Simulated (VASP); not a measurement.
# K (Cmcm) in VASP: further runs

K is run at these levels: PBE; tasks: single point.

Program: VASP 6.6.1. These are calculated values, not measurements. Logs are shortened: lines on timing, memory, paths and dates and some standing lists are left out, and cuts for length are marked.

**1. The cell of the first run**

Symmetry: Cmcm, No. 63, orthorhombic system. The conventional cell has a = 4.865 Å, b = 8.154 Å, c = 7.584 Å, α = 90.00°, β = 90.00°, γ = 90.00°.

**2. Single point, PBE (biaxial strain in the a-b plane: +1.5 %, then relaxed in part)**

Input file INCAR:

```
ALGO = Fast
EDIFF = 1E-6
ENCUT = 520
GGA = PE
ISIF = 2
ISMEAR = 0
LASPH = T
LCHARG = T
LELF = T
LREAL = F
LVHAR = T
LWAVE = F
NBANDS = 26
NELM = 60
PREC = Accurate
SIGMA = 0.1
```

Input file KPOINTS:

```
k-points
0
Gamma
  10 6 6
```

Input file POSCAR:

```
K
1.0
    4.8649870120      0.0000000000      0.0000000000
    0.0000000000      8.1541618333      0.0000000000
    0.0000000000      0.0000000000      7.5839527389
K
4
Direct
    0.5000000000      0.6777580554      0.2500000000
    0.5000000000      0.3222419446      0.7500000000
    0.0000000000      0.1777580554      0.2500000000
    0.0000000000      0.8222419446      0.7500000000
```

Potentials or basis: VASP PAW PBE potentials, release 64 (K_sv).

Run with:

```bash
> cat potpaw_PBE.64/K_sv/POTCAR > POTCAR
> mpirun -np 1 vasp_std > vasp.out
```

OUTCAR:

```text
EDIFF = 1E-6
   ENCUT = 520
   GGA = PE
   ISIF = 2
   ISMEAR = 0
   LASPH = T
   LREAL = F
   NELM = 60
   PREC = Accurate

 ion  position               nearest neighbor table
   1  0.500  0.678  0.250-
   2  0.500  0.322  0.750-
   3  0.000  0.178  0.250-
   4  0.000  0.822  0.750-

  LATTYP: Found a simple orthorhombic cell.
 ALAT       =     4.8649870120
 B/A-ratio  =     1.5588844780
 C/A-ratio  =     1.6760911824

  Lattice vectors:

 A1 = (  -4.8649870120,   0.0000000000,   0.0000000000)
 A2 = (   0.0000000000,   0.0000000000,   7.5839527389)
 A3 = (   0.0000000000,   8.1541618333,   0.0000000000)

Analysis of symmetry for initial positions (statically):
=====================================================================
 Subroutine PRICEL returns following result:

  LATTYP: Found a base centered orthorhombic cell.
 ALAT       =     4.8649870120
 B/A-ratio  =     1.6760911824
 C/A-ratio  =     1.5588844780

  Lattice vectors:

 A1 = (   2.4324935060,  -4.0770809167,   0.0000000000)
 A2 = (   2.4324935060,   4.0770809166,   0.0000000000)
 A3 = (   0.0000000000,   0.0000000000,   7.5839527389)

   2 primitive cells build up your supercell.

 Routine SETGRP: Setting up the symmetry group for a
 simple orthorhombic supercell.

 Subroutine GETGRP returns: Found  8 space group operations
 (whereof  4 operations were pure point group operations)
 out of a pool of  8 trial point group operations.

The static configuration has the point symmetry C_2h.
 The point group associated with its full space group is D_2h.

Analysis of symmetry for dynamics (positions and initial velocities):
=====================================================================
 Subroutine PRICEL returns following result:

  LATTYP: Found a base centered orthorhombic cell.
 ALAT       =     4.8649870120
 B/A-ratio  =     1.6760911824
 C/A-ratio  =     1.5588844780

  Lattice vectors:

 A1 = (   2.4324935060,  -4.0770809167,   0.0000000000)
 A2 = (   2.4324935060,   4.0770809166,   0.0000000000)
 A3 = (   0.0000000000,   0.0000000000,   7.5839527389)

   2 primitive cells build up your supercell.

 Routine SETGRP: Setting up the symmetry group for a
[... 93 lines left out ...]
   dimension x,y,z NGXF=    72 NGYF=  128 NGZF=  112
   ions per type =               4
   NGX,Y,Z   is equivalent  to a cutoff of  12.30, 13.05, 12.28 a.u.
   NGXF,Y,Z  is equivalent  to a cutoff of  24.60, 26.10, 24.55 a.u.
 SYSTEM =  unknown system
   PREC   = accura    normal or accurate (medium, high low for compatibility)
   ISTART =      0    job   : 0-new  1-cont  2-samecut
   ICHARG =      2    charge: 1-file 2-atom 10-const
   ISPIN  =      1    spin polarized calculation?
   LNONCOLLINEAR =      F non collinear calculations
   LSORBIT =      F    spin-orbit coupling
   LASPH  =      T    aspherical Exc in radial PAW
   ENCUT  =  520.0 eV  38.22 Ry    6.18 a.u.   9.05 15.16 14.10*2*pi/ulx,y,z
   NELM   =     60;   NELMIN=  2; NELMDL= -5     # of ELM steps
   EDIFF  = 0.1E-05   stopping-criterion for ELM
   LREAL  =      F    real-space projection
[... 7 lines left out ...]
   TEBEG  =    0.0;   TEEND  =   0.0 temperature during run
   PSTRESS=    0.0 pullay stress
   NELECT =      36.0000    total number of electrons
   NUPDOWN=      -1.0000    fix difference up-down
   EMIN   =  10.00;   EMAX   =-10.00  energy-range for DOS
   EFERMI =   0.00;   METHOD = LEGACY
   ISMEAR =     0;   SIGMA  =   0.10  broadening in eV -4-tet -1-fermi 0-gaus
   EFERMI_NEDOS =   21; number of points for ismear=-14 and -15
   IALGO  =     68    algorithm
   IMIX   =      4    mixing-type and parameters
     AMIX     =   0.40;   BMIX     =  1.00
     AMIX_MAG =   1.60;   BMIX_MAG =  1.00
  volume/ion in A,a.u.               =      75.21       507.57
  Fermi-wavevector in a.u.,A,eV,Ry     =   0.806721  1.524482  8.854659  0.650799
  Thomas-Fermi vector in A             =   1.915207
   LORBIT       =      0    0 simple, 1 ext, 2 COOP (PROOUT), +10 PAW based schemes
   GGA     = PE    functional components
   LHFCALC =     F    Hartree Fock is set to
   AEXX    =    0.0000 exact exchange contribution
   IVDW    =     0    specifies the selected vdW correction
   LEPSILON=     F    determine dielectric tensor
   LRPA    =     F    only Hartree local field effects (RPA)
 non-spin polarized calculation
 RMM-DIIS sequential band-by-band and
 Gauss-broadening in eV      SIGMA  =   0.10
  energy-cutoff  :      520.00
  volume of cell :      300.85
 maximum number of plane-waves:      8136
   NGX = 19   NGY = 31   NGZ = 29

 number of electron      36.0000008 magnetization

 Free energy of the ion-electron system (eV)
  ---------------------------------------------------
  ext. energy  EPLUGINS =         0.00000000
  ---------------------------------------------------
  free energy    TOTEN  =        -4.19927355 eV

  energy without entropy =       -4.18768267  energy(sigma->0) =       -4.19347811

 E-fermi :  -0.1635     XC(G=0):  -5.5967

 val. band max:       -0.1820361867   @ k =   0.4000   0.3333   0.0000
 cond. band min:      -0.1364269008   @ k =   0.0000   0.3333   0.1667
 fundamental gap:      0.0456092859
 Fermi energy:        -0.1634651368

 k-point     1 :       0.0000    0.0000    0.0000
  band No.  band energies     occupation
      1     -32.3094      2.00000
      2     -32.3062      2.00000
      3     -32.3055      2.00000
      4     -32.3044      2.00000
      5     -15.8269      2.00000
      6     -15.8158      2.00000
[... 685 lines left out ...]
     25       2.0809      0.00000
     26       2.1092      0.00000

 [... further k-points ...]

------------------------ aborting loop because EDIFF is reached ----------------------------------------

  FORCE on cell =-STRESS in cart. coord.  units (eV):
  Direction    XX          YY          ZZ          XY          YZ          ZX
  --------------------------------------------------------------------------------------
  -------------------------------------------------------------------------------------
  Total       -0.1974059     -0.2248140      0.0525152      0.0000000      0.0000000      0.0000000
  in kB       -1.0512694     -1.1972293      0.2796656      0.0000000      0.0000000      0.0000000
  external PRESSURE =      -0.6562777 kB  Pullay stress =       0.0000000 kB

 VOLUME and BASIS-vectors are now :
 -----------------------------------------------------------------------------
  energy-cutoff  :      520.00
  volume of cell :      300.85
      direct lattice vectors                 reciprocal lattice vectors
     4.864987012  0.000000000  0.000000000     0.205550395  0.000000000  0.000000000
     0.000000000  8.154161833  0.000000000     0.000000000  0.122636762  0.000000000
     0.000000000  0.000000000  7.583952739     0.000000000  0.000000000  0.131857362

 POSITION                                       TOTAL-FORCE (eV/Angst)
 -----------------------------------------------------------------------------------
      2.43249      5.52655      1.89599        -0.000000     -0.003626      0.000000
      2.43249      2.62761      5.68796         0.000000      0.003626     -0.000000
      0.00000      1.44947      1.89599         0.000000     -0.003626      0.000000
      0.00000      6.70469      5.68796         0.000000      0.003626     -0.000000
 -----------------------------------------------------------------------------------
    total drift:                                0.000000      0.000000      0.000000

  FREE ENERGIE OF THE ION-ELECTRON SYSTEM (eV)
  ---------------------------------------------------
  free  energy   TOTEN  =        -4.1992735479 eV

  energy  without entropy=       -4.1876826743  energy(sigma->0) =       -4.19347811
```

It took 6.8 min on 1 thread of Intel Xeon 6975P-C (Granite Rapids), shared host; peak memory 0.7 GiB.

What came out:

```yaml
Free_energy: -4.1993 eV
Pressure: -0.1 GPa
Largest_force: 0.004 eV/Å
Band_gap_on_the_k_mesh: zero (bands 18 and 19 overlap by 1.49 eV)
```

Forces on the atoms (eV/Å):
```
K    0.000 -0.004  0.000
K    0.000  0.004  0.000
K    0.000 -0.004  0.000
K    0.000  0.004  0.000
```

Caveat: the cell differs from its parent crystal (biaxial strain in the a-b plane: +1.5 %, then relaxed in part).

**3. Single point, PBE (biaxial strain in the a-b plane: +1.5 %)**

Input file INCAR:

```
SYSTEM = K
ALGO     = Fast           ! electronic algorithm
EDIFF    = 1E-6           ! SCF threshold, eV
ENCUT    = 520            ! plane-wave cutoff, eV
GGA      = PE             ! functional
ISIF     = 2              ! what is computed and relaxed
ISMEAR   = 0              ! smearing method
LASPH    = .TRUE.         ! aspherical terms in the spheres
LCHARG   = .FALSE.        ! write CHGCAR
LREAL    = .FALSE.        ! projectors in reciprocal space
LWAVE    = .FALSE.        ! write WAVECAR
NBANDS   = 26             ! bands
NELM     = 100            ! most SCF steps
PREC     = Accurate       ! precision mode
SIGMA    = 0.1            ! smearing width, eV
```

Input file KPOINTS:

```
k-points
0
G
  10 6 6
  0 0 0
```

POSCAR is that of step 2.

Potentials or basis: VASP PAW PBE potentials, release 64 (K_sv).

Run with:

```bash
> cat potpaw_PBE.64/K_sv/POTCAR > POTCAR
> mpirun -np 1 vasp_std > vasp.out
```

Wall time 6.2 min (1 thread of Intel Xeon 6975P-C (Granite Rapids), shared host); peak memory 0.69 GiB.

It converged, with:

```
Free energy            : -4.1993 eV
Pressure               : -0.1 GPa
Largest force          : 0.004 eV/Å
Band gap on the k mesh : zero (bands 18 and 19 overlap by 1.49 eV)
```

Forces in eV/Å, atoms in the order of the input:
```
K    0.000 -0.004  0.000
K    0.000  0.004  0.000
K    0.000 -0.004  0.000
K    0.000  0.004  0.000
```

Stress tensor (GPa, compression positive):
```
-0.11  0.00  0.00
 0.00 -0.12  0.00
 0.00  0.00  0.03
```

Levels at points of the mesh, in eV from the Fermi level:
```csv
k point,band 16,band 17,band 18,band 19,band 20,band 21
"(0.00, 0.00, 0.00)",-15.60,-2.13,0.13,0.28,0.41,0.63
"(0.50, 0.00, 0.00)",-15.62,-0.43,-0.43,1.39,1.39,1.43
"(0.00, 0.50, 0.00)",-15.60,-1.50,-1.50,0.95,0.95,1.03
"(0.50, 0.50, 0.00)",-15.60,0.05,0.05,0.17,0.17,1.69
"(0.00, 0.00, 0.50)",-15.60,-1.40,-1.40,0.67,0.67,0.88
"(0.50, 0.00, 0.50)",-15.61,0.19,0.19,0.19,0.19,1.79
"(0.00, 0.50, 0.50)",-15.61,-0.80,-0.80,-0.80,-0.80,2.65
"(0.50, 0.50, 0.50)",-15.61,0.57,0.57,0.57,0.57,0.80
```

Caveat: the cell differs from its parent crystal (biaxial strain in the a-b plane: +1.5 %).

**4. Single point, PBE (biaxial strain in the a-b plane: +3.0 %, then relaxed in part)**

Input file INCAR:

```
SYSTEM = K
PREC = Accurate ; ENCUT = 520
EDIFF = 1E-6 ; ISMEAR = 0
SIGMA = 0.1 ; LREAL = .False.
LASPH = .True. ; NELM = 100
ALGO = Fast ; ISIF = 2
LWAVE = .False. ; LCHARG = .False.
GGA = PE ; NBANDS = 26
```

Input file KPOINTS:

```
Automatic mesh
0
Gamma
  10 6 6
  0 0 0
```

Input file POSCAR:

```
K
1.0
    4.9368833718      0.0000000000      0.0000000000
    0.0000000000      8.2746666880      0.0000000000
    0.0000000000      0.0000000000      7.5150772851
K
4
Direct
    0.5000000000      0.6777580554      0.2500000000
    0.5000000000      0.3222419446      0.7500000000
    0.0000000000      0.1777580554      0.2500000000
    0.0000000000      0.8222419446      0.7500000000
```

Run with:

```bash
> cat potpaw_PBE.64/K_sv/POTCAR > POTCAR
> mpirun -np 1 vasp_std > vasp.out
```

Wall time 7.3 min (1 thread of Intel Xeon 6975P-C (Granite Rapids), shared host); peak memory 0.74 GiB.

Results (log left out):

- Free energy: -4.1904 eV
- Pressure: -0.1 GPa
- Largest force: 0.004 eV/Å
- Band gap on the k mesh: zero (bands 18 and 19 overlap by 1.44 eV)

Forces in eV/Å, atoms in the order of the input:
```
K    0.000 -0.004  0.000
K    0.000  0.004  0.000
K    0.000 -0.004  0.000
K    0.000  0.004  0.000
```

Stress tensor (GPa, compression positive):
```
-0.19  0.00  0.00
 0.00 -0.22  0.00
 0.00  0.00  0.03
```

Levels at points of the mesh, in eV from the Fermi level:
| k point | band 14 | band 15 | band 16 | band 17 | band 18 | band 19 | band 20 | band 21 | band 22 | band 23 |
| --- | --- | --- | --- | --- | --- | --- | --- | --- | --- | --- |
| (0.00, 0.00, 0.00) | -15.62 | -15.62 | -15.62 | -2.11 | 0.09 | 0.25 | 0.47 | 0.70 | 1.68 | 1.90 |
| (0.50, 0.00, 0.00) | -15.64 | -15.63 | -15.63 | -0.46 | -0.46 | 1.34 | 1.34 | 1.39 | 1.39 | 1.59 |
| (0.00, 0.50, 0.00) | -15.62 | -15.62 | -15.62 | -1.49 | -1.49 | 1.01 | 1.01 | 1.06 | 1.06 | 2.37 |
| (0.50, 0.50, 0.00) | -15.64 | -15.62 | -15.62 | 0.00 | 0.00 | 0.14 | 0.14 | 1.72 | 1.72 | 1.97 |
| (0.00, 0.00, 0.50) | -15.62 | -15.62 | -15.62 | -1.36 | -1.36 | 0.65 | 0.65 | 0.85 | 0.85 | 2.94 |
| (0.50, 0.00, 0.50) | -15.63 | -15.63 | -15.63 | 0.18 | 0.18 | 0.18 | 0.18 | 1.75 | 1.75 | 1.75 |
| (0.00, 0.50, 0.50) | -15.63 | -15.63 | -15.63 | -0.79 | -0.79 | -0.79 | -0.79 | 2.62 | 2.62 | 2.62 |
| (0.50, 0.50, 0.50) | -15.63 | -15.63 | -15.63 | 0.56 | 0.56 | 0.56 | 0.56 | 0.77 | 0.77 | 0.77 |

Caveat: the cell differs from its parent crystal (biaxial strain in the a-b plane: +3.0 %, then relaxed in part).

The gap in the log of VASP goes by the Fermi energy; the results here count the filled bands.